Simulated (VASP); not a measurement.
# K2S (Fm-3m) in VASP: notebook, part 2 of 2

VASP 6.6.1. Earlier steps stand in the parts before.

## (3) Single point, PBE-based screened hybrid with 20 % exact exchange

File POSCAR:

```
K2S
1.0
    0.0000000000      3.7027568684      3.7027568684
    3.7027568684      0.0000000000      3.7027568684
    3.7027568684      3.7027568684      0.0000000000
S K
1 2
Direct
    0.0000000000      0.0000000000      0.0000000000
    0.2500000000      0.2500000000      0.2500000000
    0.7500000000      0.7500000000      0.7500000000
```

File INCAR.step1:

```
PREC = Accurate
ENCUT = 400
EDIFF = 1E-5
ISMEAR = 0
SIGMA = 0.01
LREAL = False
LASPH = True
NELM = 120
ALGO = Normal
ISIF = 2
LWAVE = True
LCHARG = False
NBANDS = 19
GGA = PE
GGA_COMPAT = False
```

File INCAR.step2:

```
PREC = Accurate
ENCUT = 400
EDIFF = 1E-6
ISMEAR = 0
SIGMA = 0.01
LREAL = False
LASPH = True
NELM = 120
ALGO = Normal
ISIF = 2
LWAVE = False
LCHARG = False
GGA = PE
LHFCALC = True
AEXX = 0.2
HFSCREEN = 0.5
PRECFOCK = Normal
NBANDS = 19
ISTART = 1
GGA_COMPAT = False
```

File KPOINTS:

```
Automatic mesh
0
Gamma
  4 4 4
```

Potentials or basis: VASP PAW PBE potentials, release 64 (S, K_sv).

The run is started by

```sh
$ cat potpaw_PBE.64/S/POTCAR potpaw_PBE.64/K_sv/POTCAR > POTCAR
$ cp INCAR.step1 INCAR
$ mpirun -np 1 vasp_std > vasp.out
$ cp INCAR.step2 INCAR
$ mpirun -np 1 vasp_std > vasp.out
```

OUTCAR:

```text
PREC = Accurate
   ENCUT = 400
   EDIFF = 1E-6
   ISMEAR = 0
   LREAL = False
   LASPH = True
   NELM = 120
   ISIF = 2
   GGA = PE
   LHFCALC = True
   AEXX = 0.2
   HFSCREEN = 0.5
   PRECFOCK = Normal
   ISTART = 1

 ion  position               nearest neighbor table
   1  0.000  0.000  0.000-   3 3.21   3 3.21   3 3.21   2 3.21   3 3.21   2 3.21   2 3.21   2 3.21

   2  0.250  0.250  0.250-   1 3.21   1 3.21   1 3.21   1 3.21   3 3.70   3 3.70   3 3.70   3 3.70
                             3 3.70   3 3.70
   3  0.750  0.750  0.750-   1 3.21   1 3.21   1 3.21   1 3.21   2 3.70   2 3.70   2 3.70   2 3.70
                             2 3.70   2 3.70

  LATTYP: Found a face centered cubic cell.
 ALAT       =     7.4055137368

  Lattice vectors:

 A1 = (   0.0000000000,   3.7027568684,   3.7027568684)
 A2 = (   3.7027568684,   0.0000000000,   3.7027568684)
 A3 = (   3.7027568684,   3.7027568684,   0.0000000000)

Analysis of symmetry for initial positions (statically):
=====================================================================
 Subroutine PRICEL returns:
 Original cell was already a primitive cell.

 Routine SETGRP: Setting up the symmetry group for a
 face centered cubic supercell.

 Subroutine GETGRP returns: Found 48 space group operations
 (whereof 48 operations were pure point group operations)
 out of a pool of 48 trial point group operations.

The static configuration has the point symmetry O_h .

Analysis of symmetry for dynamics (positions and initial velocities):
=====================================================================
 Subroutine PRICEL returns:
 Original cell was already a primitive cell.

 Routine SETGRP: Setting up the symmetry group for a
 face centered cubic supercell.

 Subroutine GETGRP returns: Found 48 space group operations
 (whereof 48 operations were pure point group operations)
 out of a pool of 48 trial point group operations.

The dynamic configuration has the point symmetry O_h .

 Subroutine INISYM returns: Found 48 space group operations
 (whereof 48 operations are pure point group operations),
 and found     1 'primitive' translations

----------------------------------------------------------------------------------------

                                     Primitive cell

  volume of cell :     101.5326

  direct lattice vectors                    reciprocal lattice vectors
     0.000000000  3.702756868  3.702756868    -0.135034521  0.135034521  0.135034521
     3.702756868  0.000000000  3.702756868     0.135034521 -0.135034521  0.135034521
     3.702756868  3.702756868  0.000000000     0.135034521  0.135034521 -0.135034521

  length of vectors
     5.236488981  5.236488981  5.236488981     0.233886651  0.233886651  0.233886651

  position of ions in fractional coordinates (direct lattice)
     0.000000000  0.000000000  0.000000000
     0.250000000  0.250000000  0.250000000
     0.750000000  0.750000000  0.750000000

  ion indices of the primitive-cell ions
   primitive index   ion index
                 1           1
                 2           2
                 3           3

[... 34 lines left out ...]
  0.500000  0.500000  0.000000      3.000000
 -0.250000  0.500000  0.250000      6.000000
   k-points           NKPTS =      8   k-points in BZ     NKDIM =     64   number of bands    NBANDS=     19
   number of dos      NEDOS =    301   number of ions     NIONS =      3
   total plane-waves  NPLWV =  46656
   dimension x,y,z NGX =    36 NGY =   36 NGZ =   36
   dimension x,y,z NGXF=    72 NGYF=   72 NGZF=   72
   ions per type =               1   2
   NGX,Y,Z   is equivalent  to a cutoff of  11.43, 11.43, 11.43 a.u.
   NGXF,Y,Z  is equivalent  to a cutoff of  22.86, 22.86, 22.86 a.u.
 SYSTEM =  unknown system
   PREC   = accura    normal or accurate (medium, high low for compatibility)
   ISTART =      1    job   : 0-new  1-cont  2-samecut
   ICHARG =      0    charge: 1-file 2-atom 10-const
   ISPIN  =      1    spin polarized calculation?
   LNONCOLLINEAR =      F non collinear calculations
   LSORBIT =      F    spin-orbit coupling
   LASPH  =      T    aspherical Exc in radial PAW
   ENCUT  =  400.0 eV  29.40 Ry    5.42 a.u.   8.54  8.54  8.54*2*pi/ulx,y,z
   NELM   =    120;   NELMIN=  2; NELMDL=  0     # of ELM steps
   EDIFF  = 0.1E-05   stopping-criterion for ELM
   LREAL  =      F    real-space projection
   EDIFFG = 0.1E-04   stopping-criterion for IOM
   NSW    =      0    number of steps for IOM
   IBRION =     -1    ionic relax: 0-MD 1-quasi-New 2-CG
   NFREE  =      0    steps in history (QN), initial steepest desc. (CG)
   ISIF   =      2    stress and relaxation
   ISYM   =      3    0-nonsym 1-usesym 2-fastsym
   POTIM  = 0.5000    time-step for ionic-motion
   TEBEG  =    0.0;   TEEND  =   0.0 temperature during run
   PSTRESS=    0.0 pullay stress
   NELECT =      24.0000    total number of electrons
   NUPDOWN=      -1.0000    fix difference up-down
   EMIN   =  10.00;   EMAX   =-10.00  energy-range for DOS
   EFERMI =   0.00;   METHOD = LEGACY
   ISMEAR =     0;   SIGMA  =   0.01  broadening in eV -4-tet -1-fermi 0-gaus
   EFERMI_NEDOS =   21; number of points for ismear=-14 and -15
   IALGO  =     38    algorithm
   IMIX   =      1    mixing-type and parameters
     AMIX     =   0.40;   BMIX     =  1.00
     AMIX_MAG =   1.60;   BMIX_MAG =  1.00
  volume/ion in A,a.u.               =      33.84       228.39
  Fermi-wavevector in a.u.,A,eV,Ry     =   1.012224  1.912826 13.940500  1.024598
  Thomas-Fermi vector in A             =   2.145321
   LORBIT       =      0    0 simple, 1 ext, 2 COOP (PROOUT), +10 PAW based schemes
   GGA     = PE    functional components
   LHFCALC =     T    Hartree Fock is set to
   PRECFOCK=normal    Normal, Fast or Accurate (Low or Medium for compatibility)
   ENCUT4O =  -1.0   cutoff for four orbital integrals eV
   NKREDX  =     1    reduce k-point grid by
   NKREDY  =     1    reduce k-point grid by
   NKREDZ  =     1    reduce k-point grid by
   AEXX    =    0.2000 exact exchange contribution
   HFSCREEN=    0.5000 screening length (either q_TF or 0.3 A-1)
   HFSCREENC=   0.5000 screening length for correlation (either q_TF or 0.3 A-1)
   ENCUTFOCK=  -1.0 apply spherical cutoff to Coloumb kernel
   IVDW    =     0    specifies the selected vdW correction
   LEPSILON=     F    determine dielectric tensor
   LRPA    =     F    only Hartree local field effects (RPA)
 non-spin polarized calculation
 Gauss-broadening in eV      SIGMA  =   0.01
  energy-cutoff  :      400.00
  volume of cell :      101.53
 maximum number of plane-waves:      1859
 NGX is ok and might be reduce to    36

 number of electron      23.9999996 magnetization

 Free energy of the ion-electron system (eV)
  ---------------------------------------------------
  ext. energy  EPLUGINS =         0.00000000
  ---------------------------------------------------
  free energy    TOTEN  =        -9.99672933 eV

  energy without entropy =       -9.99672933  energy(sigma->0) =       -9.99672933

 E-fermi :  -0.5302     XC(G=0):  -6.6737

 val. band max:       -0.6224567124   @ k =   0.5000   0.5000   0.0000
 cond. band min:       2.0979982200   @ k =   0.0000   0.0000   0.0000
 fundamental gap:      2.7204549325
 Fermi energy:        -0.5301872055

 k-point     1 :       0.0000    0.0000    0.0000
  band No.  band energies     occupation
      1     -31.5038      2.00000
      2     -31.4216      2.00000
      3     -14.0907      2.00000
      4     -14.0907      2.00000
      5     -14.0907      2.00000
      6     -13.8552      2.00000
[... 153 lines left out ...]
      6     -13.9887      2.00000
[... 11 lines left out ...]
     18       7.2016      0.00000
     19       7.7462      0.00000

------------------------ aborting loop because EDIFF is reached ----------------------------------------

  FORCE on cell =-STRESS in cart. coord.  units (eV):
  Direction    XX          YY          ZZ          XY          YZ          ZX
  --------------------------------------------------------------------------------------
  -------------------------------------------------------------------------------------
  Total        0.2001210      0.2001210      0.2001210     -0.0000000     -0.0000000     -0.0000000
  in kB        3.1578953      3.1578953      3.1578953     -0.0000000     -0.0000000     -0.0000000
  external PRESSURE =       3.1578953 kB  Pullay stress =       0.0000000 kB

 VOLUME and BASIS-vectors are now :
 -----------------------------------------------------------------------------
  energy-cutoff  :      400.00
  volume of cell :      101.53
      direct lattice vectors                 reciprocal lattice vectors
     0.000000000  3.702756868  3.702756868    -0.135034521  0.135034521  0.135034521
     3.702756868  0.000000000  3.702756868     0.135034521 -0.135034521  0.135034521
     3.702756868  3.702756868  0.000000000     0.135034521  0.135034521 -0.135034521

 POSITION                                       TOTAL-FORCE (eV/Angst)
 -----------------------------------------------------------------------------------
      0.00000      0.00000      0.00000         0.000000      0.000000      0.000000
      1.85138      1.85138      1.85138        -0.000000      0.000000     -0.000000
      5.55414      5.55414      5.55414        -0.000000     -0.000000     -0.000000
 -----------------------------------------------------------------------------------
    total drift:                                0.000000      0.000003      0.000008

  FREE ENERGIE OF THE ION-ELECTRON SYSTEM (eV)
  ---------------------------------------------------
  free  energy   TOTEN  =        -9.9967293296 eV

  energy  without entropy=       -9.9967293296  energy(sigma->0) =       -9.99672933
```

Wall time 29 min (1 thread of Oxide Virtual Turin-like, shared host); peak memory 0.28 GiB.

What came out:

```yaml
Free_energy: -9.9967 eV
Pressure: 0.3 GPa
Band_gap_on_the_k_mesh: 2.72 eV (least direct gap 2.91 eV)
```

Caveat: the structure was generated, so it needn't be the stable form of K2S; the PAW data sets were made with another functional, which shifts forces and pressure a little. A k mesh can miss the band edges.
